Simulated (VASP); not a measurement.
**Eu: electric field gradients with PBE**

Eu:

```
CELL_PARAMETERS angstrom
0.00000 2.70476 2.70476
2.70476 0.00000 2.70476
2.70476 2.70476 0.00000
ATOMIC_POSITIONS crystal
Eu 0.00000 0.00000 0.00000
```

This cell differs from its parent crystal: volume scaled by 0.96.

| Quantity | Value |
| --- | --- |
| Program | VASP 6.6.1 |
| Task | electric field gradients |
| Functional | PBE |
| Potentials or basis | VASP PAW PBE potentials, release 64 (Eu) |
| Cutoff | 520 eV |
| k mesh | 12 × 12 × 12 |
| Occupations | fermi-dirac, width 0.03 eV |
| Spin | collinear spin, ferromagnetic start |
| Starting moments | [7.0] μB |
| Dipole correction | no |
| Further INCAR settings | ALGO = Normal; EDIFF = 1e-08; NBANDS = 18 |

| Quantity | Value |
| --- | --- |
| Pressure | 0.5 GPa |
| Net moment | 7.54 μB per cell |
| Site moments | Eu +6.74 μB |
| Valence electrons inside the program's atomic spheres | Eu 14.75 |

Levels at points of the mesh, in eV from the Fermi level:
Spin up:
```tsv
k point	band 9	band 10	band 11	band 12	band 13	band 14	band 15	band 16
(0.00, 0.00, 0.00)	-0.46	-0.33	-0.33	-0.33	1.81	1.81	1.81	3.87
(0.50, 0.00, 0.00)	-0.42	-0.33	-0.33	-0.32	0.77	1.65	1.65	5.38
(0.50, 0.50, 0.00)	-0.48	-0.44	-0.35	-0.35	-0.33	2.09	5.42	5.82
```
Spin down:
```
           k point  band 3  band 4  band 5  band 6  band 7  band 8
(0.00, 0.00, 0.00)  -17.68  -17.68   -3.47    3.02    3.02    3.02
(0.50, 0.00, 0.00)  -17.77  -17.77   -0.80    1.74    2.77    2.77
(0.50, 0.50, 0.00)  -17.91  -17.91   -0.73    0.39    3.10    4.18
```

Wall time 2.8 min on 1 thread of Intel(R) Xeon(R) Platinum 8124M CPU @ 3.00GHz (Skylake/Cascade Lake) (shared host), peak memory 0.24 GiB.

Caveat: without QUAD_EFG the Cq values of the log hold for a quadrupole moment of 1 mb, not for the nuclei; spin-orbit coupling is left out, which moves the levels of the heavy elements. The state reached can hang on the start; a lower one may exist.
